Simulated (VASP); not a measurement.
# Pb (P6_3/mmc) in VASP: single point with r2SCAN

Aim: the single point of Pb with r2SCAN.

Everything below comes from runs of VASP 6.6.1. Logs are shortened: lines on timing, memory, paths and dates and some standing lists are left out, and cuts for length are marked.

### 1 The cell of the first run

The structure is hexagonal, space group P6_3/mmc (No. 194). Conventional cell: a = 5.377 Å, b = 5.377 Å, c = 6.184 Å, α = 90.00°, β = 90.00°, γ = 120.00°. Pb (site symmetry -6m2) has 5 Pb at 3.09 to 3.10 Å within 4.1 Å. Within 4.1 Å of Pb (site symmetry -6m2) lie 3 Pb at 3.10 Å.

This isn't the form of Pb at room conditions, which is fcc.

### 2 Single point, r2SCAN

Contents of POSCAR:

```
Pb
1.0
    5.3770052121      0.0000000000      0.0000000000
   -2.6885026060      4.6566231099      0.0000000000
    0.0000000000      0.0000000000      6.1836688691
Pb
4
Direct
    0.0000000000      0.0000000000      0.2500000000
    0.0000000000      0.0000000000      0.7500000000
    0.3333333333      0.6666666667      0.2500000000
    0.6666666667      0.3333333333      0.7500000000
```

Contents of INCAR.step1:

```
SYSTEM = Pb
PREC = Accurate ; ENCUT = 520
ISMEAR = 0 ; SIGMA = 0.1
LREAL = .FALSE. ; LASPH = .TRUE.
NELM = 100 ; NBANDS = 36
GGA = PE ; ALGO = Normal
EDIFF = 1E-4 ; LWAVE = .TRUE.
LCHARG = .FALSE.
```

Contents of INCAR.step2:

```
SYSTEM = Pb
PREC = Accurate ; ENCUT = 520
EDIFF = 1E-7 ; ISMEAR = 0
SIGMA = 0.1 ; LREAL = .FALSE.
LASPH = .TRUE. ; NELM = 100
ALGO = Normal ; ISIF = 2
LWAVE = .FALSE. ; LCHARG = .TRUE.
METAGGA = R2SCAN ; LMIXTAU = .TRUE.
LELF = .TRUE. ; LVHAR = .TRUE.
NBANDS = 36 ; ISTART = 1
```

Contents of KPOINTS:

```
Automatic mesh
0
G
  12 12 8
  0 0 0
```

Potentials or basis: VASP PAW PBE potentials, release 64 (Pb_d).

The run is started by

```
$ cat potpaw_PBE.64/Pb_d/POTCAR > POTCAR
$ cp INCAR.step1 INCAR
$ mpirun -np 1 vasp_std > vasp.out
$ cp INCAR.step2 INCAR
$ mpirun -np 1 vasp_std > vasp.out
```

OUTCAR:

```text
SYSTEM = Pb
   PREC = Accurate
   ENCUT = 520
   EDIFF = 1E-7
   ISMEAR = 0
   LREAL = .FALSE.
   LASPH = .TRUE.
   NELM = 100
   ISIF = 2
   METAGGA = R2SCAN
   ISTART = 1

 ion  position               nearest neighbor table
   1  0.000  0.000  0.250-   2 3.09   2 3.09   3 3.10   3 3.10   3 3.10
   2  0.000  0.000  0.750-   1 3.09   1 3.09   4 3.10   4 3.10   4 3.10
   3  0.333  0.667  0.250-   1 3.10   1 3.10   1 3.10
   4  0.667  0.333  0.750-   2 3.10   2 3.10   2 3.10

  LATTYP: Found a hexagonal cell.
 ALAT       =     5.3770052121
 C/A-ratio  =     1.1500209922

  Lattice vectors:

 A1 = (   5.3770052121,   0.0000000000,   0.0000000000)
 A2 = (  -2.6885026060,   4.6566231099,   0.0000000000)
 A3 = (   0.0000000000,   0.0000000000,   6.1836688691)

Analysis of symmetry for initial positions (statically):
=====================================================================
 Subroutine PRICEL returns:
 Original cell was already a primitive cell.

 Routine SETGRP: Setting up the symmetry group for a
 hexagonal supercell.

 Subroutine GETGRP returns: Found 24 space group operations
 (whereof 12 operations were pure point group operations)
 out of a pool of 24 trial point group operations.

The static configuration has the point symmetry D_3d.
 The point group associated with its full space group is D_6h.

Analysis of symmetry for dynamics (positions and initial velocities):
=====================================================================
 Subroutine PRICEL returns:
 Original cell was already a primitive cell.

 Routine SETGRP: Setting up the symmetry group for a
 hexagonal supercell.

 Subroutine GETGRP returns: Found 24 space group operations
 (whereof 12 operations were pure point group operations)
 out of a pool of 24 trial point group operations.

The dynamic configuration has the point symmetry D_3d.
 The point group associated with its full space group is D_6h.

 Subroutine INISYM returns: Found 24 space group operations
 (whereof 12 operations are pure point group operations),
 and found     1 'primitive' translations

----------------------------------------------------------------------------------------

                                     Primitive cell

  volume of cell :     154.8309

  direct lattice vectors                    reciprocal lattice vectors
     5.377005212  0.000000000  0.000000000     0.185977130  0.107373946  0.000000000
    -2.688502606  4.656623110  0.000000000     0.000000000  0.214747893  0.000000000
     0.000000000  0.000000000  6.183668869     0.000000000  0.000000000  0.161716292

  length of vectors
     5.377005212  5.377005212  6.183668869     0.214747893  0.214747893  0.161716292

  position of ions in fractional coordinates (direct lattice)
     0.000000000  0.000000000  0.250000000
     0.000000000  0.000000000  0.750000000
     0.333333333  0.666666667  0.250000000
     0.666666667  0.333333333  0.750000000

  ion indices of the primitive-cell ions
   primitive index   ion index
                 1           1
                 2           2
                 3           3
                 4           4

----------------------------------------------------------------------------------------

 KPOINTS: Automatic mesh

Automatic generation of k-mesh.
 Grid dimensions read from file:
 generate k-points for:   12   12    8

 Generating k-lattice:

  Cartesian coordinates                     Fractional coordinates (reciprocal lattice)
     0.015498094  0.008947829  0.000000000     0.083333333  0.000000000  0.000000000
     0.000000000  0.017895658  0.000000000     0.000000000  0.083333333  0.000000000
     0.000000000  0.000000000  0.020214536     0.000000000  0.000000000  0.125000000

  Length of vectors
     0.017895658  0.017895658  0.020214536

  Shift w.r.t. Gamma in fractional coordinates (k-lattice)
     0.000000000  0.000000000  0.000000000

 Subroutine IBZKPT returns following result:
 ===========================================

 Found     95 irreducible k-points:

 Following reciprocal coordinates:
            Coordinates               Weight
  0.000000  0.000000  0.000000      1.000000
  0.083333 -0.000000  0.000000      6.000000
  0.166667 -0.000000  0.000000      6.000000
  0.250000  0.000000  0.000000      6.000000
  0.333333  0.000000  0.000000      6.000000
  0.416667  0.000000  0.000000      6.000000
[... 16 lines left out ...]
  0.250000  0.000000  0.125000     12.000000
  0.333333  0.000000  0.125000     12.000000
 [... further k-points ...]
   k-points           NKPTS =     95   k-points in BZ     NKDIM =     95   number of bands    NBANDS=     36
   number of dos      NEDOS =    301   number of ions     NIONS =      4
   total plane-waves  NPLWV =  76800
   dimension x,y,z NGX =    40 NGY =   40 NGZ =   48
   dimension x,y,z NGXF=    80 NGYF=   80 NGZF=   96
   ions per type =               4
   NGX,Y,Z   is equivalent  to a cutoff of  12.37, 12.37, 12.90 a.u.
   NGXF,Y,Z  is equivalent  to a cutoff of  24.73, 24.73, 25.81 a.u.
 SYSTEM =  Pb
   PREC   = accura    normal or accurate (medium, high low for compatibility)
   ISTART =      1    job   : 0-new  1-cont  2-samecut
   ICHARG =      0    charge: 1-file 2-atom 10-const
   ISPIN  =      1    spin polarized calculation?
   LNONCOLLINEAR =      F non collinear calculations
   LSORBIT =      F    spin-orbit coupling
   LASPH  =      T    aspherical Exc in radial PAW
   ENCUT  =  520.0 eV  38.22 Ry    6.18 a.u.  10.00 10.00 11.50*2*pi/ulx,y,z
   NELM   =    100;   NELMIN=  2; NELMDL=  0     # of ELM steps
   EDIFF  = 0.1E-06   stopping-criterion for ELM
   LREAL  =      F    real-space projection
   EDIFFG = 0.1E-05   stopping-criterion for IOM
   NSW    =      0    number of steps for IOM
   IBRION =     -1    ionic relax: 0-MD 1-quasi-New 2-CG
   NFREE  =      0    steps in history (QN), initial steepest desc. (CG)
   ISIF   =      2    stress and relaxation
   ISYM   =      2    0-nonsym 1-usesym 2-fastsym
   POTIM  = 0.5000    time-step for ionic-motion
   TEBEG  =    0.0;   TEEND  =   0.0 temperature during run
   PSTRESS=    0.0 pullay stress
   NELECT =      56.0000    total number of electrons
   NUPDOWN=      -1.0000    fix difference up-down
   EMIN   =  10.00;   EMAX   =-10.00  energy-range for DOS
   EFERMI =   0.00;   METHOD = LEGACY
   ISMEAR =     0;   SIGMA  =   0.10  broadening in eV -4-tet -1-fermi 0-gaus
   EFERMI_NEDOS =   21; number of points for ismear=-14 and -15
   IALGO  =     38    algorithm
   IMIX   =      4    mixing-type and parameters
     AMIX     =   0.40;   BMIX     =  1.00
     AMIX_MAG =   1.60;   BMIX_MAG =  1.00
  volume/ion in A,a.u.               =      38.71       261.21
  Fermi-wavevector in a.u.,A,eV,Ry     =   1.166411  2.204197 18.510923  1.360514
  Thomas-Fermi vector in A             =   2.302924
   LORBIT       =      0    0 simple, 1 ext, 2 COOP (PROOUT), +10 PAW based schemes
   METAGGA = R2SCAN    functional components
   LHFCALC =     F    Hartree Fock is set to
   AEXX    =    0.0000 exact exchange contribution
   IVDW    =     0    specifies the selected vdW correction
   LEPSILON=     F    determine dielectric tensor
   LRPA    =     F    only Hartree local field effects (RPA)
 non-spin polarized calculation
 Gauss-broadening in eV      SIGMA  =   0.10
  energy-cutoff  :      520.00
  volume of cell :      154.83
 maximum number of plane-waves:      4224
 NGX is ok and might be reduce to    40
   NGX = 19   NGY = 19   NGZ = 23

 number of electron      55.9999989 magnetization

 Free energy of the ion-electron system (eV)
  ---------------------------------------------------
  ext. energy  EPLUGINS =         0.00000000
  ---------------------------------------------------
  free energy    TOTEN  =      -223.80691820 eV

  energy without entropy =     -223.78946622  energy(sigma->0) =     -223.79819221

 E-fermi :   4.7145     XC(G=0):  -9.4468

 val. band max:        4.7035640562   @ k =   0.1667   0.1667   0.1250
 cond. band min:       4.7181076868   @ k =   0.2500   0.1667   0.1250
 fundamental gap:      0.0145436307
 Fermi energy:         4.7144825268

 k-point     1 :       0.0000    0.0000    0.0000
  band No.  band energies     occupation
      1     -13.3029      2.00000
      2     -13.0373      2.00000
      3     -13.0204      2.00000
      4     -13.0204      2.00000
      5     -12.9509      2.00000
      6     -12.9509      2.00000
[... 28 lines left out ...]
     35       8.4394      0.00000
     36       9.6756      0.00000

 k-point     2 :       0.0833   -0.0000    0.0000
  band No.  band energies     occupation
      1     -13.3022      2.00000
      2     -13.0388      2.00000
      3     -13.0238      2.00000
      4     -13.0201      2.00000
      5     -12.9589      2.00000
      6     -12.9577      2.00000
[... 28 lines left out ...]
     35       8.7116      0.00000
     36       9.9708      0.00000

 k-point     3 :       0.1667   -0.0000    0.0000
  band No.  band energies     occupation
      1     -13.3005      2.00000
      2     -13.0447      2.00000
      3     -13.0317      2.00000
      4     -13.0178      2.00000
      5     -12.9933      2.00000
      6     -12.9871      2.00000
[... 28 lines left out ...]
     35       9.3157      0.00000
     36      10.6758      0.00000
[... 742 lines left out ...]
 k-point    23 :       0.2500    0.0000    0.1250
  band No.  band energies     occupation
      1     -13.2742      2.00000
      2     -13.0571      2.00000
      3     -13.0347      2.00000
      4     -13.0285      2.00000
      5     -13.0187      2.00000
      6     -13.0049      2.00000
[... 28 lines left out ...]
     35       9.8466      0.00000
     36      10.8694      0.00000

 k-point    24 :       0.3333    0.0000    0.1250
  band No.  band energies     occupation
      1     -13.2714      2.00000
      2     -13.0716      2.00000
      3     -13.0583      2.00000
      4     -13.0453      2.00000
      5     -13.0426      2.00000
      6     -13.0301      2.00000
[... 28 lines left out ...]
     35      10.5384      0.00000
     36      10.6829      0.00000

 [... further k-points ...]

------------------------ aborting loop because EDIFF is reached ----------------------------------------

  FORCE on cell =-STRESS in cart. coord.  units (eV):
  Direction    XX          YY          ZZ          XY          YZ          ZX
  --------------------------------------------------------------------------------------
  -------------------------------------------------------------------------------------
  Total       -0.0076422     -0.0076422      0.0306534     -0.0000000      0.0000000      0.0000000
  in kB       -0.0790804     -0.0790804      0.3171984     -0.0000000      0.0000000      0.0000000
  external PRESSURE =       0.0530125 kB  Pullay stress =       0.0000000 kB

 VOLUME and BASIS-vectors are now :
 -----------------------------------------------------------------------------
  energy-cutoff  :      520.00
  volume of cell :      154.83
      direct lattice vectors                 reciprocal lattice vectors
     5.377005212  0.000000000  0.000000000     0.185977130  0.107373946  0.000000000
    -2.688502606  4.656623110  0.000000000     0.000000000  0.214747893  0.000000000
     0.000000000  0.000000000  6.183668869     0.000000000  0.000000000  0.161716292

 POSITION                                       TOTAL-FORCE (eV/Angst)
 -----------------------------------------------------------------------------------
      0.00000      0.00000      1.54592         0.000000     -0.000000     -0.000000
      0.00000      0.00000      4.63775        -0.000000      0.000000     -0.000000
     -0.00000      3.10442      1.54592         0.000000      0.000000      0.000000
      2.68850      1.55221      4.63775         0.000000      0.000000     -0.000000
 -----------------------------------------------------------------------------------
    total drift:                               -0.000000      0.000000     -0.000000

  FREE ENERGIE OF THE ION-ELECTRON SYSTEM (eV)
  ---------------------------------------------------
  free  energy   TOTEN  =      -223.8069181961 eV

  energy  without entropy=     -223.7894662204  energy(sigma->0) =     -223.79819221
```

It took 43 min on 1 thread of Oxide Virtual Turin-like, shared host; peak memory 0.51 GiB.

What came out:

```yaml
Free_energy: -223.8069 eV
Pressure: 0.0 GPa
Band_gap_on_the_k_mesh: zero (bands 28 and 29 overlap by 2.21 eV)
```

Levels at points of the mesh, in eV from the Fermi level:
| k point | band 26 | band 27 | band 28 | band 29 | band 30 | band 31 |
| --- | --- | --- | --- | --- | --- | --- |
| (0.00, 0.00, 0.00) | -1.71 | -1.71 | -0.57 | -0.57 | 1.34 | 2.63 |
| (0.50, 0.00, 0.00) | -2.75 | -0.57 | -0.33 | -0.23 | -0.11 | 1.38 |
| (0.00, 0.00, 0.50) | -1.02 | -1.02 | -1.02 | -0.23 | -0.23 | 2.44 |
| (0.50, 0.00, 0.50) | -1.97 | -1.34 | -1.34 | 1.56 | 1.56 | 2.89 |

Caveat: the PAW data sets were made with another functional, which shifts forces and pressure a little; spin-orbit coupling is left out, which moves the levels of the heavy elements.
